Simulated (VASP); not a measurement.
**TePdS: single point with PBEsol**

The system is TePdS, a slab with vacuum.

```
CELL_PARAMETERS angstrom
3.92496 0.00000 0.00000
-1.96248 3.39911 0.00000
0.00000 0.00000 30.65531
ATOMIC_POSITIONS crystal
Pd 0.33333 0.66667 0.29502
S 0.66667 0.33333 0.33304
Te 0.66667 0.33333 0.25270
```

* Program: VASP 6.6.1
* Task: single point
* Functional: PBEsol
* Potentials or basis: VASP PAW PBE potentials, release 64 (Pd, S, Te)
* Cutoff: 520 eV
* k mesh: 6 × 6 × 1
* Occupations: fermi-dirac, width 0.02 eV
* Spin: no spin polarisation
* Dipole correction: yes
* Further INCAR settings: ALGO = Normal; EDIFF = 1e-06; NBANDS = 18

| Property | Result |
| --- | --- |
| Largest force | 0.009 eV/Å |
| Band gap on the k mesh | 0.28 eV (least direct gap 0.84 eV) |

Forces in eV/Å, atoms in the order of the input:
```
Pd   0.000  0.000 -0.004
S    0.000  0.000 -0.005
Te   0.000  0.000  0.009
```

Levels at points of the mesh, in eV from the valence-band top:
```tsv
k point	band 9	band 10	band 11	band 12	band 13	band 14
(0.00, 0.00, 0.00)	-0.04	-0.04	0.00	0.95	0.95	2.36
(0.50, 0.00, 0.00)	-2.49	-1.95	-1.89	1.09	1.71	3.61
```

It took 66 s on 1 thread of AMD EPYC 9R45 96-Core Processor (Zen 5), on a shared host, peak memory 0.49 GiB.

Caveat: the PAW data sets were made with another functional, which shifts forces and pressure a little; spin-orbit coupling is left out, which moves the levels of the heavy elements.
